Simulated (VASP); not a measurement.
# OsClF in VASP: settings compared

OsClF is run at these levels: PBE, LDA, r2SCAN; tasks: single point.

All numbers are computed with VASP 6.6.1; they aren't measurements. Logs are shortened: lines on timing, memory, paths and dates and some standing lists are left out, and cuts for length are marked.

### Step 1. The cell of the first run

The cell holds a slab with vacuum, 3 atoms: a = 3.475 Å, b = 3.475 Å, c = 29.015 Å, α = 90.00°, β = 90.00°, γ = 120.00°.

### Step 2. Single point, PBE

The input, INCAR:

```
PREC = Accurate
ENCUT = 520
EDIFF = 1E-7
ISMEAR = -1
SIGMA = 0.02
LREAL = F
LASPH = T
NELM = 100
ALGO = Normal
ISIF = 2
LWAVE = F
LCHARG = T
LDIPOL = T
IDIPOL = 3
DIPOL = 0.5 0.5 0.310
GGA = PE
LELF = T
LVHAR = T
LVACPOTAV = T
NBANDS = 18
```

The input, KPOINTS:

```
Automatic mesh
0
Gamma
  12 12 1
```

The input, POSCAR:

```
OsClF
1.0
    3.4752908351      0.0000000000      0.0000000000
   -1.7376454175      3.0096901487      0.0000000000
    0.0000000000      0.0000000000     29.0149698496
Os F Cl
1 1 1
Direct
    0.0000000000      0.0000000000      0.3107374200
    0.3333333333      0.6666666667      0.3458190627
    0.6666666667      0.3333333333      0.2739976465
```

Potentials or basis: VASP PAW PBE potentials, release 64 (Os, F, Cl).

Started as:

```
> cat potpaw_PBE.64/Os/POTCAR potpaw_PBE.64/F/POTCAR potpaw_PBE.64/Cl/POTCAR > POTCAR
> mpirun -np 1 vasp_std > vasp.out
```

OUTCAR:

```text
PREC = Accurate
   ENCUT = 520
   EDIFF = 1E-7
   ISMEAR = -1
   LREAL = F
   LASPH = T
   NELM = 100
   ISIF = 2
   GGA = PE

 ion  position               nearest neighbor table
   1  0.000  0.000  0.311-   2 2.25   2 2.25   2 2.25   3 2.27   3 2.27   3 2.27
   2  0.333  0.667  0.346-   1 2.25   1 2.25   1 2.25
   3  0.667  0.333  0.274-   1 2.27   1 2.27   1 2.27

  LATTYP: Found a hexagonal cell.
 ALAT       =     3.4752908351
 C/A-ratio  =     8.3489328595

  Lattice vectors:

 A1 = (   3.4752908351,   0.0000000000,   0.0000000000)
 A2 = (  -1.7376454175,   3.0096901487,   0.0000000000)
 A3 = (   0.0000000000,   0.0000000000,  29.0149698496)

Analysis of symmetry for initial positions (statically):
=====================================================================
 Subroutine PRICEL returns:
 Original cell was already a primitive cell.

 Routine SETGRP: Setting up the symmetry group for a
 hexagonal supercell.

 Subroutine GETGRP returns: Found  6 space group operations
 (whereof  6 operations were pure point group operations)
 out of a pool of 24 trial point group operations.

The static configuration has the point symmetry C_3v.

Analysis of symmetry for dynamics (positions and initial velocities):
=====================================================================
 Subroutine PRICEL returns:
 Original cell was already a primitive cell.

 Routine SETGRP: Setting up the symmetry group for a
 hexagonal supercell.

 Subroutine GETGRP returns: Found  6 space group operations
 (whereof  6 operations were pure point group operations)
 out of a pool of 24 trial point group operations.

The dynamic configuration has the point symmetry C_3v.

 Subroutine INISYM returns: Found  6 space group operations
 (whereof  6 operations are pure point group operations),
 and found     1 'primitive' translations

----------------------------------------------------------------------------------------

                                     Primitive cell

  volume of cell :     303.4835

  direct lattice vectors                    reciprocal lattice vectors
     3.475290835  0.000000000  0.000000000     0.287745702  0.166130058  0.000000000
    -1.737645418  3.009690149  0.000000000     0.000000000  0.332260117  0.000000000
     0.000000000  0.000000000 29.014969850     0.000000000  0.000000000  0.034464968

  length of vectors
     3.475290835  3.475290835 29.014969850     0.332260117  0.332260117  0.034464968

  position of ions in fractional coordinates (direct lattice)
     0.000000000  0.000000000  0.310737420
     0.333333333  0.666666667  0.345819063
     0.666666667  0.333333333  0.273997646

  ion indices of the primitive-cell ions
   primitive index   ion index
                 1           1
                 2           2
                 3           3

----------------------------------------------------------------------------------------

 KPOINTS: Automatic mesh

Automatic generation of k-mesh.
 Grid dimensions read from file:
 generate k-points for:   12   12    1

 Generating k-lattice:

  Cartesian coordinates                     Fractional coordinates (reciprocal lattice)
     0.023978808  0.013844172  0.000000000     0.083333333 -0.000000000  0.000000000
     0.000000000  0.027688343  0.000000000     0.000000000  0.083333333  0.000000000
     0.000000000  0.000000000  0.034464968     0.000000000  0.000000000  1.000000000

  Length of vectors
     0.027688343  0.027688343  0.034464968

  Shift w.r.t. Gamma in fractional coordinates (k-lattice)
     0.000000000  0.000000000  0.000000000

 Subroutine IBZKPT returns following result:
 ===========================================

 Found     19 irreducible k-points:

 Following reciprocal coordinates:
            Coordinates               Weight
  0.000000  0.000000  0.000000      1.000000
  0.083333 -0.000000  0.000000      6.000000
  0.166667  0.000000  0.000000      6.000000
  0.250000  0.000000  0.000000      6.000000
  0.333333  0.000000  0.000000      6.000000
  0.416667 -0.000000  0.000000      6.000000
[... 11 lines left out ...]
  0.333333  0.250000  0.000000     12.000000
  0.333333  0.333333  0.000000      2.000000
   k-points           NKPTS =     19   k-points in BZ     NKDIM =     19   number of bands    NBANDS=     18
   number of dos      NEDOS =    301   number of ions     NIONS =      3
   total plane-waves  NPLWV = 169344
   dimension x,y,z NGX =    28 NGY =   28 NGZ =  216
   dimension x,y,z NGXF=    56 NGYF=   56 NGZF=  432
   ions per type =               1   1   1
   NGX,Y,Z   is equivalent  to a cutoff of  13.39, 13.39, 12.38 a.u.
   NGXF,Y,Z  is equivalent  to a cutoff of  26.79, 26.79, 24.75 a.u.
 SYSTEM =  unknown system
   PREC   = accura    normal or accurate (medium, high low for compatibility)
   ISTART =      0    job   : 0-new  1-cont  2-samecut
   ICHARG =      2    charge: 1-file 2-atom 10-const
   ISPIN  =      1    spin polarized calculation?
   LNONCOLLINEAR =      F non collinear calculations
   LSORBIT =      F    spin-orbit coupling
   LASPH  =      T    aspherical Exc in radial PAW
   ENCUT  =  520.0 eV  38.22 Ry    6.18 a.u.   6.46  6.46 53.95*2*pi/ulx,y,z
   NELM   =    100;   NELMIN=  2; NELMDL= -5     # of ELM steps
   EDIFF  = 0.1E-06   stopping-criterion for ELM
   LREAL  =      F    real-space projection
   EDIFFG = 0.1E-05   stopping-criterion for IOM
   NSW    =      0    number of steps for IOM
   IBRION =     -1    ionic relax: 0-MD 1-quasi-New 2-CG
   NFREE  =      0    steps in history (QN), initial steepest desc. (CG)
   ISIF   =      2    stress and relaxation
   ISYM   =      2    0-nonsym 1-usesym 2-fastsym
   POTIM  = 0.5000    time-step for ionic-motion
   TEBEG  =    0.0;   TEEND  =   0.0 temperature during run
   PSTRESS=    0.0 pullay stress
   NELECT =      22.0000    total number of electrons
   NUPDOWN=      -1.0000    fix difference up-down
   EMIN   =  10.00;   EMAX   =-10.00  energy-range for DOS
   EFERMI =   0.00;   METHOD = LEGACY
   ISMEAR =    -1;   SIGMA  =   0.02  broadening in eV -4-tet -1-fermi 0-gaus
   EFERMI_NEDOS =   21; number of points for ismear=-14 and -15
   IALGO  =     38    algorithm
   IMIX   =      4    mixing-type and parameters
     AMIX     =   0.40;   BMIX     =  1.00
     AMIX_MAG =   1.60;   BMIX_MAG =  1.00
  volume/ion in A,a.u.               =     101.16       682.67
  Fermi-wavevector in a.u.,A,eV,Ry     =   0.682607  1.289940  6.339665  0.465952
  Thomas-Fermi vector in A             =   1.761730
   LORBIT       =      0    0 simple, 1 ext, 2 COOP (PROOUT), +10 PAW based schemes
   GGA     = PE    functional components
   LHFCALC =     F    Hartree Fock is set to
   AEXX    =    0.0000 exact exchange contribution
   IVDW    =     0    specifies the selected vdW correction
   LEPSILON=     F    determine dielectric tensor
   LRPA    =     F    only Hartree local field effects (RPA)
 non-spin polarized calculation
  energy-cutoff  :      520.00
  volume of cell :      303.48
 maximum number of plane-waves:      8243
 NGX is ok and might be reduce to    28
   NGX = 13   NGY = 13   NGZ =107

 dipolmoment           0.000000      0.000000     -0.000000 electrons x Angstroem

 number of electron      22.0000004 magnetization

 dipolmoment           0.000000      0.000000      0.076207 electrons x Angstroem

 Free energy of the ion-electron system (eV)
  ---------------------------------------------------
  ext. energy  EPLUGINS =         0.00000000
  ---------------------------------------------------
  free energy    TOTEN  =       -15.15525716 eV

  energy without entropy =      -15.15525716  energy(sigma->0) =      -15.15525716

 E-fermi :  -2.8774     XC(G=0):  -1.9907

 val. band max:       -3.3072146921   @ k =   0.0833   0.0833   0.0000
 cond. band min:      -1.9089366556   @ k =   0.2500   0.1667   0.0000
 fundamental gap:      1.3982780365
 Fermi energy:        -2.8773884769

 k-point     1 :       0.0000    0.0000    0.0000
  band No.  band energies     occupation
      1     -27.6351      2.00000
      2     -21.6808      2.00000
      3     -10.9448      2.00000
      4     -10.9448      2.00000
      5     -10.8567      2.00000
      6      -8.3709      2.00000
[... 10 lines left out ...]
     17       1.5393      0.00000
     18       2.0076      0.00000

 k-point     2 :       0.0833   -0.0000    0.0000
  band No.  band energies     occupation
      1     -27.6263      2.00000
      2     -21.6569      2.00000
      3     -10.9732      2.00000
      4     -10.8941      2.00000
      5     -10.7859      2.00000
      6      -8.5951      2.00000
[... 10 lines left out ...]
     17       1.7620      0.00000
     18       2.1356      0.00000

 k-point     3 :       0.1667    0.0000    0.0000
  band No.  band energies     occupation
      1     -27.6032      2.00000
      2     -21.5880      2.00000
      3     -10.9929      2.00000
      4     -10.7534      2.00000
      5     -10.6818      2.00000
      6      -9.0430      2.00000
[... 10 lines left out ...]
     17       2.2293      0.00000
     18       2.5060      0.00000

 k-point     4 :       0.2500    0.0000    0.0000
  band No.  band energies     occupation
      1     -27.5734      2.00000
      2     -21.4845      2.00000
      3     -11.0914      2.00000
      4     -10.6069      2.00000
      5     -10.5562      2.00000
      6      -9.3123      2.00000
[... 270 lines left out ...]
      4     -10.6372      2.00000
      5     -10.2563      2.00000
      6      -9.3802      2.00000
[... 10 lines left out ...]
     17       4.3714      0.00000
     18       4.7546      0.00000

 k-point    18 :       0.3333    0.2500    0.0000
  band No.  band energies     occupation
      1     -27.5118      2.00000
      2     -21.1924      2.00000
      3     -11.3300      2.00000
      4     -10.7250      2.00000
      5     -10.2004      2.00000
      6      -9.2908      2.00000
[... 10 lines left out ...]
     17       4.9150      0.00000
     18       5.2827      0.00000

 k-point    19 :       0.3333    0.3333    0.0000
  band No.  band energies     occupation
      1     -27.5088      2.00000
      2     -21.1740      2.00000
      3     -11.0631      2.00000
      4     -11.0152      2.00000
      5     -10.2578      2.00000
      6      -9.0787      2.00000
[... 10 lines left out ...]
     17       5.1781      0.00000
     18       6.0536      0.00000

------------------------ aborting loop because EDIFF is reached ----------------------------------------

  FORCE on cell =-STRESS in cart. coord.  units (eV):
  Direction    XX          YY          ZZ          XY          YZ          ZX
  --------------------------------------------------------------------------------------
  -------------------------------------------------------------------------------------
  Total        1.0748636      1.0748636      0.3955417      0.0000000      0.0000000      0.0000000
  in kB        5.6745166      5.6745166      2.0881796      0.0000000      0.0000000      0.0000000
  external PRESSURE =       4.4790709 kB  Pullay stress =       0.0000000 kB

 VOLUME and BASIS-vectors are now :
 -----------------------------------------------------------------------------
  energy-cutoff  :      520.00
  volume of cell :      303.48
      direct lattice vectors                 reciprocal lattice vectors
     3.475290835  0.000000000  0.000000000     0.287745702  0.166130058  0.000000000
    -1.737645418  3.009690149  0.000000000     0.000000000  0.332260117  0.000000000
     0.000000000  0.000000000 29.014969850     0.000000000  0.000000000  0.034464968

 POSITION                                       TOTAL-FORCE (eV/Angst)
 -----------------------------------------------------------------------------------
      0.00000      0.00000      9.01604        -0.000000     -0.000000     -0.291434
     -0.00000      2.00646     10.03393         0.000000      0.000000      0.371314
      1.73765      1.00323      7.95003        -0.000000      0.000000     -0.079880
 -----------------------------------------------------------------------------------
    total drift:                                0.000001     -0.000001      0.001136

  FREE ENERGIE OF THE ION-ELECTRON SYSTEM (eV)
  ---------------------------------------------------
  free  energy   TOTEN  =       -15.1552571613 eV

  energy  without entropy=      -15.1552571613  energy(sigma->0) =      -15.15525716

 vacuum level on the upper side and lower side of the slab         2.171         0.853
```

Run time: 4.7 min. Hardware: 1 thread of Intel Xeon 8259CL, shared host; peak memory 0.48 GiB.

What came out:

- Free energy: -15.1553 eV
- Largest force: 0.371 eV/Å
- Band gap on the k mesh: 1.40 eV (least direct gap 1.72 eV)

Forces in eV/Å, atoms in the order of the input:
```
Os   0.000  0.000 -0.291
F    0.000  0.000  0.371
Cl   0.000  0.000 -0.080
```

Caveat: spin-orbit coupling is left out, which moves the levels of the heavy elements.

(Continued in part 2 of 2.)
